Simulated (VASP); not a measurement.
Here is a VASP 6.6.1 calculation.

File INCAR:

```
ALGO = Normal
EDIFF = 1E-8
ENCUT = 520
GGA = PS
ISIF = 2
ISMEAR = -1
LASPH = T
LCHARG = F
LEFG = T
LREAL = F
LWAVE = F
NBANDS = 16
NELM = 100
PREC = Accurate
SIGMA = 0.01
```

File KPOINTS:

```
k-points
0
Gamma
  9 9 9
```

Contents of POSCAR:

```
AgCl
1.0
    3.3757588216      0.0000000000      0.0000000000
    0.0000000000      3.3757588216      0.0000000000
    0.0000000000      0.0000000000      3.3757588216
Ag Cl
1 1
Direct
    0.0000000000      0.0000000000      0.0000000000
    0.5000000000      0.5000000000      0.5000000000
```

Potentials or basis: VASP PAW PBE potentials, release 64 (Ag, Cl).

Run with:

```bash
$ cat potpaw_PBE.64/Ag/POTCAR potpaw_PBE.64/Cl/POTCAR > POTCAR
$ mpirun -np 1 vasp_std > vasp.out
```

(1) Estimate the band gap on the k mesh.

(2) What does it give for the pressure?

Answers

(1) 0.46 eV (least direct gap 2.12 eV).

(2) -2.4 GPa.

Caveat: semilocal functionals underestimate gaps, and a narrow one can read as zero; the PAW data sets were made with another functional, which shifts forces and pressure a little; an odd mesh through Γ misses points on the zone boundary, where band edges can lie.

The VASP run behind this (2 atoms in its input) needed 9.3 s (wall time) on one MPI rank of Intel Xeon 6975P-C (Granite Rapids). The host was shared with other jobs.
